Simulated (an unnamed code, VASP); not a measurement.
# W2Se in VASP and in the unnamed code

```
W Se
1.0
     0.00000    2.98081    2.98081
     2.98081    0.00000    2.98081
     2.98081    2.98081    0.00000
W Se
2 1
Direct
  0.75000 0.75000 0.75000
  0.25000 0.25000 0.25000
  0.50000 0.50000 0.50000
```

Alike in both runs: functional PBE; k mesh 5 × 5 × 5; occupations gaussian, width 0.2 eV; no spin polarisation.

The unnamed code relaxed the structure, and its values are those at the end. VASP's run is a single point on that final structure, the one shown.

```csv
,VASP,unnamed code
version,VASP 6.6.1,unnamed code
potentials or method,"VASP PAW PBE potentials, release 64 (W_sv, Se)","scalar-relativistic, plane waves, PAW"
plane-wave cutoff (eV),500,420
valence electrons in the cell,34,44
```

|  | VASP | unnamed code | unnamed code less VASP |
| --- | --- | --- | --- |
| gap on the k mesh at the Fermi level (eV) | none | none | - |
| pressure (GPa) | 0.4 | 0.0 | -0.45 |

A gap of «none» marks a metal or a gap that the smearing closes. VASP's potentials hold 34 valence electrons a cell and the unnamed code's 44, so a difference there can come from the potentials and not from the codes.

The k mesh is coarse, so the values compare programs but aren't converged. Spin-orbit coupling is off throughout.

Run times:

|  | VASP | unnamed code |
| --- | --- | --- |
| wall time | not given | 9.2 s |
| run on | 1 core | 1 thread |
| processor | Intel Xeon 8259CL | Intel Xeon at 2.7 GHz |
| launch command | `mpirun -np 1 vasp_std > vasp.out` | `dft run input.yaml --threads 1 --pin off --max-ram 2560MiB --backend cpu --events-out ev --progress --plain --runs-dir out` |

Each time is that of a single run on a host shared with other jobs, which can slow it. The unnamed code's time covers its whole relaxation, of 6 steps. The unnamed code was a development build.
